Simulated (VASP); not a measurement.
# Cr (Pm-3m) in VASP: further runs

Runs on Cr. Level: BLYP. Tasks: relaxation of cell and atoms, single point.

Everything below comes from runs of VASP 6.6.1. Logs are shortened: lines on timing, memory, paths and dates and some standing lists are left out, and cuts for length are marked.

### Step 1. The cell of the first run

Symmetry: Pm-3m, No. 221, cubic system. The conventional cell has a = 2.348 Å, b = 2.348 Å, c = 2.348 Å, α = 90.00°, β = 90.00°, γ = 90.00°. Within 3.1 Å of Cr (site symmetry m-3m) lie 6 Cr at 2.35 Å.

### Step 2. Relaxation of cell and atoms, BLYP

Input file INCAR:

```
PREC     = Accurate       # precision mode
ENCUT    = 600            # plane-wave cutoff, eV
EDIFF    = 1E-7           # SCF threshold, eV
ISMEAR   = -1             # smearing method
SIGMA    = 0.1            # smearing width, eV
LREAL    = False          # projectors in reciprocal space
LASPH    = True           # aspherical terms in the spheres
NELM     = 60             # most SCF steps
ALGO     = Normal         # electronic algorithm
ISIF     = 3              # what is computed and relaxed
LWAVE    = False          # write WAVECAR
LCHARG   = False          # write CHGCAR
GGA      = B5             # functional
ALDAX    = 1.0          
AGGAX    = 1.0          
AGGAC    = 1.0          
ALDAC    = 0.0          
IBRION   = 2              # ionic algorithm
NSW      = 80             # ionic steps
EDIFFG   = -0.01          # ionic threshold
```

Input file KPOINTS:

```
Automatic mesh
0
Gamma
  13 13 13
```

Input file POSCAR:

```
Cr
1.0
    2.3484326893      0.0000000000      0.0000000000
    0.0000000000      2.3484326893      0.0000000000
    0.0000000000      0.0000000000      2.3484326893
Cr
1
Direct
    0.0000000000      0.0000000000      0.0000000000
```

Potentials or basis: VASP PAW PBE potentials, release 64 (Cr_pv).

On the command line:

```
cat potpaw_PBE.64/Cr_pv/POTCAR > POTCAR
mpirun -np 1 vasp_std > vasp.out
```

OUTCAR:

```text
PREC = Accurate
   ENCUT = 600
   EDIFF = 1E-7
   ISMEAR = -1
   LREAL = False
   LASPH = True
   NELM = 60
   ISIF = 3
   GGA = B5
   IBRION = 2
   NSW = 80
   EDIFFG = -0.01

 ion  position               nearest neighbor table
   1  0.000  0.000  0.000-

  LATTYP: Found a simple cubic cell.
 ALAT       =     2.3484326893

  Lattice vectors:

 A1 = (   2.3484326893,   0.0000000000,   0.0000000000)
 A2 = (   0.0000000000,   2.3484326893,   0.0000000000)
 A3 = (   0.0000000000,   0.0000000000,   2.3484326893)

Analysis of symmetry for initial positions (statically):
=====================================================================
 Subroutine PRICEL returns:
 Original cell was already a primitive cell.

 Routine SETGRP: Setting up the symmetry group for a
 simple cubic supercell.

 Subroutine GETGRP returns: Found 48 space group operations
 (whereof 48 operations were pure point group operations)
 out of a pool of 48 trial point group operations.

The static configuration has the point symmetry O_h .

Analysis of symmetry for dynamics (positions and initial velocities):
=====================================================================
 Subroutine PRICEL returns:
 Original cell was already a primitive cell.

 Routine SETGRP: Setting up the symmetry group for a
 simple cubic supercell.

 Subroutine GETGRP returns: Found 48 space group operations
 (whereof 48 operations were pure point group operations)
 out of a pool of 48 trial point group operations.

The dynamic configuration has the point symmetry O_h .

 Subroutine INISYM returns: Found 48 space group operations
 (whereof 48 operations are pure point group operations),
 and found     1 'primitive' translations

----------------------------------------------------------------------------------------

                                     Primitive cell

  volume of cell :      12.9519

  direct lattice vectors                    reciprocal lattice vectors
     2.348432689  0.000000000  0.000000000     0.425815909  0.000000000  0.000000000
     0.000000000  2.348432689  0.000000000     0.000000000  0.425815909  0.000000000
     0.000000000  0.000000000  2.348432689     0.000000000  0.000000000  0.425815909

  length of vectors
     2.348432689  2.348432689  2.348432689     0.425815909  0.425815909  0.425815909

  position of ions in fractional coordinates (direct lattice)
     0.000000000  0.000000000  0.000000000

  ion indices of the primitive-cell ions
   primitive index   ion index
                 1           1

----------------------------------------------------------------------------------------

 KPOINTS: Automatic mesh

Automatic generation of k-mesh.
 Grid dimensions read from file:
 generate k-points for:   13   13   13

 Generating k-lattice:

  Cartesian coordinates                     Fractional coordinates (reciprocal lattice)
     0.032755070  0.000000000  0.000000000     0.076923077  0.000000000  0.000000000
     0.000000000  0.032755070  0.000000000     0.000000000  0.076923077  0.000000000
     0.000000000  0.000000000  0.032755070     0.000000000  0.000000000  0.076923077

  Length of vectors
     0.032755070  0.032755070  0.032755070

  Shift w.r.t. Gamma in fractional coordinates (k-lattice)
     0.000000000  0.000000000  0.000000000

 Subroutine IBZKPT returns following result:
 ===========================================

 Found     84 irreducible k-points:

 Following reciprocal coordinates:
            Coordinates               Weight
  0.000000  0.000000  0.000000      1.000000
  0.076923  0.000000  0.000000      6.000000
  0.153846  0.000000  0.000000      6.000000
  0.230769  0.000000  0.000000      6.000000
  0.307692  0.000000  0.000000      6.000000
  0.384615  0.000000  0.000000      6.000000
[... 16 lines left out ...]
  0.307692  0.307692  0.000000     12.000000
  0.384615  0.307692  0.000000     24.000000
 [... further k-points ...]
   k-points           NKPTS =     84   k-points in BZ     NKDIM =     84   number of bands    NBANDS=     10
   number of dos      NEDOS =    301   number of ions     NIONS =      1
   total plane-waves  NPLWV =   8000
   dimension x,y,z NGX =    20 NGY =   20 NGZ =   20
   dimension x,y,z NGXF=    40 NGYF=   40 NGZF=   40
   ions per type =               1
   NGX,Y,Z   is equivalent  to a cutoff of  14.16, 14.16, 14.16 a.u.
   NGXF,Y,Z  is equivalent  to a cutoff of  28.32, 28.32, 28.32 a.u.
 SYSTEM =  unknown system
   PREC   = accura    normal or accurate (medium, high low for compatibility)
   ISTART =      0    job   : 0-new  1-cont  2-samecut
   ICHARG =      2    charge: 1-file 2-atom 10-const
   ISPIN  =      1    spin polarized calculation?
   LNONCOLLINEAR =      F non collinear calculations
   LSORBIT =      F    spin-orbit coupling
   LASPH  =      T    aspherical Exc in radial PAW
   ENCUT  =  600.0 eV  44.10 Ry    6.64 a.u.   4.69  4.69  4.69*2*pi/ulx,y,z
   NELM   =     60;   NELMIN=  2; NELMDL= -5     # of ELM steps
   EDIFF  = 0.1E-06   stopping-criterion for ELM
   LREAL  =      F    real-space projection
   EDIFFG = -.1E-01   stopping-criterion for IOM
   NSW    =     80    number of steps for IOM
   IBRION =      2    ionic relax: 0-MD 1-quasi-New 2-CG
   NFREE  =      1    steps in history (QN), initial steepest desc. (CG)
   ISIF   =      3    stress and relaxation
   ISYM   =      2    0-nonsym 1-usesym 2-fastsym
   POTIM  = 0.5000    time-step for ionic-motion
   TEBEG  =    0.0;   TEEND  =   0.0 temperature during run
   PSTRESS=    0.0 pullay stress
   NELECT =      12.0000    total number of electrons
   NUPDOWN=      -1.0000    fix difference up-down
   EMIN   =  10.00;   EMAX   =-10.00  energy-range for DOS
   EFERMI =   0.00;   METHOD = LEGACY
   ISMEAR =    -1;   SIGMA  =   0.10  broadening in eV -4-tet -1-fermi 0-gaus
   EFERMI_NEDOS =   21; number of points for ismear=-14 and -15
   IALGO  =     38    algorithm
   IMIX   =      4    mixing-type and parameters
     AMIX     =   0.40;   BMIX     =  1.00
     AMIX_MAG =   1.60;   BMIX_MAG =  1.00
  volume/ion in A,a.u.               =      12.95        87.40
  Fermi-wavevector in a.u.,A,eV,Ry     =   1.595967  3.015940 34.655527  2.547109
  Thomas-Fermi vector in A             =   2.693803
   LORBIT       =      0    0 simple, 1 ext, 2 COOP (PROOUT), +10 PAW based schemes
   GGA     = B5    functional components
   LHFCALC =     F    Hartree Fock is set to
   AEXX    =    0.0000 exact exchange contribution
   IVDW    =     0    specifies the selected vdW correction
   LEPSILON=     F    determine dielectric tensor
   LRPA    =     F    only Hartree local field effects (RPA)
 conjugate gradient relaxation of ions
 non-spin polarized calculation
  energy-cutoff  :      600.00
  volume of cell :       12.95
 maximum number of plane-waves:       449
 NGX is ok and might be reduce to    20
   NGX =  9   NGY =  9   NGZ =  9

--------------------------------------- Ionic step        1  -------------------------------------------

 number of electron      12.0000009 magnetization

 Free energy of the ion-electron system (eV)
  ---------------------------------------------------
  ext. energy  EPLUGINS =         0.00000000
  ---------------------------------------------------
  free energy    TOTEN  =        -7.51251025 eV

  energy without entropy =       -7.47250175  energy(sigma->0) =       -7.49250600

------------------------ aborting loop because EDIFF is reached ----------------------------------------

  FORCE on cell =-STRESS in cart. coord.  units (eV):
  Direction    XX          YY          ZZ          XY          YZ          ZX
  --------------------------------------------------------------------------------------
  -------------------------------------------------------------------------------------
  Total        0.3524988      0.3524988      0.3524988      0.0000000      0.0000000     -0.0000000
  in kB       43.6047618     43.6047618     43.6047618      0.0000000      0.0000000     -0.0000000
  external PRESSURE =      43.6047618 kB  Pullay stress =       0.0000000 kB
[... 55 lines left out ...]
  energy  without entropy=       -7.4681623905  energy(sigma->0) =       -7.49001458

--------------------------------------- Ionic step        3  -------------------------------------------

 number of electron      11.9999994 magnetization

 Free energy of the ion-electron system (eV)
  ---------------------------------------------------
  ext. energy  EPLUGINS =         0.00000000
  ---------------------------------------------------
  free energy    TOTEN  =        -7.51673630 eV

  energy without entropy =       -7.47495580  energy(sigma->0) =       -7.49584605

 E-fermi :   9.6595     XC(G=0): -12.1660

 val. band max:        9.6477131601   @ k =   0.3846   0.1538   0.1538
 cond. band min:       9.7126997304   @ k =   0.3846   0.3077   0.1538
 fundamental gap:      0.0649865704
 Fermi energy:         9.6594928831

 k-point     1 :       0.0000    0.0000    0.0000
  band No.  band energies     occupation
      1     -32.7645      2.00000
      2     -32.7645      2.00000
      3     -32.7645      2.00000
      4       2.6572      2.00000
      5       6.5808      2.00000
      6       6.5809      2.00000
      7      11.9998      0.00000
      8      11.9999      0.00000
      9      11.9999      0.00000
     10      16.8217      0.00000
[... 287 lines left out ...]
 k-point    24 :       0.3846    0.3077    0.0000
  band No.  band energies     occupation
      1     -33.5003      2.00000
      2     -33.3021      2.00000
      3     -32.6384      2.00000
      4       6.2674      2.00000
      5       7.5549      2.00000
      6      10.2472      0.00559
      7      10.5983      0.00017
      8      10.9922      0.00000
      9      12.2609      0.00000
     10      16.8218      0.00000

 [... further k-points ...]
[... 5 lines left out ...]
  --------------------------------------------------------------------------------------
  -------------------------------------------------------------------------------------
  Total       -0.0054002     -0.0054002     -0.0054002     -0.0000000     -0.0000000     -0.0000000
  in kB       -0.6518811     -0.6518811     -0.6518811     -0.0000000     -0.0000000     -0.0000000
  external PRESSURE =      -0.6518811 kB  Pullay stress =       0.0000000 kB
[... 16 lines left out ...]
  FREE ENERGIE OF THE ION-ELECTRON SYSTEM (eV)
  ---------------------------------------------------
  free  energy   TOTEN  =        -7.5167363034 eV

  energy  without entropy=       -7.4749557996  energy(sigma->0) =       -7.49584605

 reached required accuracy - stopping structural energy minimisation
```

Run time: 18 s. Hardware: 1 thread of Intel Xeon 6975P-C (Granite Rapids), shared host; peak memory 0.13 GiB.

What came out:

```
Free energy                            : -7.5167 eV
Relaxed volume                         : 13.27 Å³/atom
Relaxed cell                           : a = 2.368 Å, b = 2.368 Å, c = 2.368 Å, α = 90.00°, β = 90.00°, γ = 90.00°
Space group after relaxing (to 0.05 Å) : Pm-3m (No. 221)
Energy gained by relaxing              : 4.2 meV/atom
Ionic steps                            : 3
Pressure after relaxing                : -0.1 GPa
Band gap on the k mesh                 : zero (band 6 reaches 10.64 eV, above the bottom of band 7 at 9.22 eV)
```

The path:
```
step  energy change (eV)  largest force (eV/Å)  pressure (GPa)  volume (Å³)
   1              0.0000                0.0000            4.36        12.95
   2              0.0006                0.0000           -4.39        13.62
   3             -0.0042                0.0000           -0.07        13.27
```

Final structure:
```xyz
1
Lattice="2.3676 0.0000 0.0000 0.0000 2.3676 0.0000 0.0000 0.0000 2.3676" Properties=species:S:1:pos:R:3 pbc="T T T"
Cr    0.0000    0.0000    0.0000
```

Caveat: the PAW data sets were made with another functional, which shifts forces and pressure a little; the run has no spin polarisation. Spin polarisation is off, so any magnetic state and its effect on volume and gap are missing.

### Step 3. Single point, BLYP

This run uses another cell than the first one, of 13.27 Å³/atom, 1.025 times its volume.

Input file INCAR:

```
SYSTEM = Cr
PREC     = Accurate       ! precision mode
ENCUT    = 520            ! plane-wave cutoff, eV
EDIFF    = 1E-6           ! SCF threshold, eV
ISMEAR   = -1             ! smearing method
SIGMA    = 0.1            ! smearing width, eV
LREAL    = .False.        ! projectors in reciprocal space
LASPH    = .True.         ! aspherical terms in the spheres
NELM     = 80             ! most SCF steps
ALGO     = Normal         ! electronic algorithm
ISIF     = 2              ! what is computed and relaxed
LWAVE    = .False.        ! write WAVECAR
LCHARG   = .False.        ! write CHGCAR
GGA      = B5             ! functional
ALDAX    = 1.0          
AGGAX    = 1.0          
AGGAC    = 1.0          
ALDAC    = 0.0          
NBANDS   = 12             ! bands
```

Input file KPOINTS:

```
regular mesh
0
Gamma
  22 22 22
  0 0 0
```

Input file POSCAR:

```
Cr
1.0
    2.3675941668      0.0000000000      0.0000000000
    0.0000000000      2.3675941668      0.0000000000
    0.0000000000      0.0000000000      2.3675941668
Cr
1
Direct
    0.0000000000      0.0000000000      0.0000000000
```

Potentials or basis: VASP PAW PBE potentials, release 64 (Cr_pv).

On the command line:

```
cat potpaw_PBE.64/Cr_pv/POTCAR > POTCAR
mpirun -np 1 vasp_std > vasp.out
```

Run time: 15 s. Hardware: 1 thread of Intel Xeon 6975P-C (Granite Rapids), shared host; peak memory 0.16 GiB.

The run converged. Its results:

```
Free energy            : -7.5106 eV
Pressure               : 0.3 GPa
Band gap on the k mesh : zero (band 6 reaches 10.69 eV, above the bottom of band 7 at 9.06 eV)
```

Levels at points of the mesh, in eV from the Fermi level:
| k point | band 2 | band 3 | band 4 | band 5 | band 6 | band 7 | band 8 | band 9 | band 10 | band 11 |
| --- | --- | --- | --- | --- | --- | --- | --- | --- | --- | --- |
| (0.00, 0.00, 0.00) | -42.42 | -42.42 | -7.00 | -3.07 | -3.07 | 2.35 | 2.35 | 2.35 | 7.17 | 19.29 |
| (0.50, 0.00, 0.00) | -42.33 | -42.33 | -3.00 | -2.36 | -0.38 | 0.50 | 0.50 | 2.52 | 6.97 | 7.17 |
| (0.50, 0.50, 0.00) | -43.22 | -42.25 | -4.21 | -1.68 | 0.89 | 0.89 | 3.49 | 6.15 | 6.15 | 7.17 |
| (0.50, 0.50, 0.50) | -43.10 | -43.10 | -2.73 | -2.73 | -2.73 | 3.59 | 3.59 | 7.17 | 11.59 | 13.60 |

Caveat: the PAW data sets were made with another functional, which shifts forces and pressure a little; the run has no spin polarisation. Spin polarisation is off, so any magnetic state and its effect on volume and gap are missing.
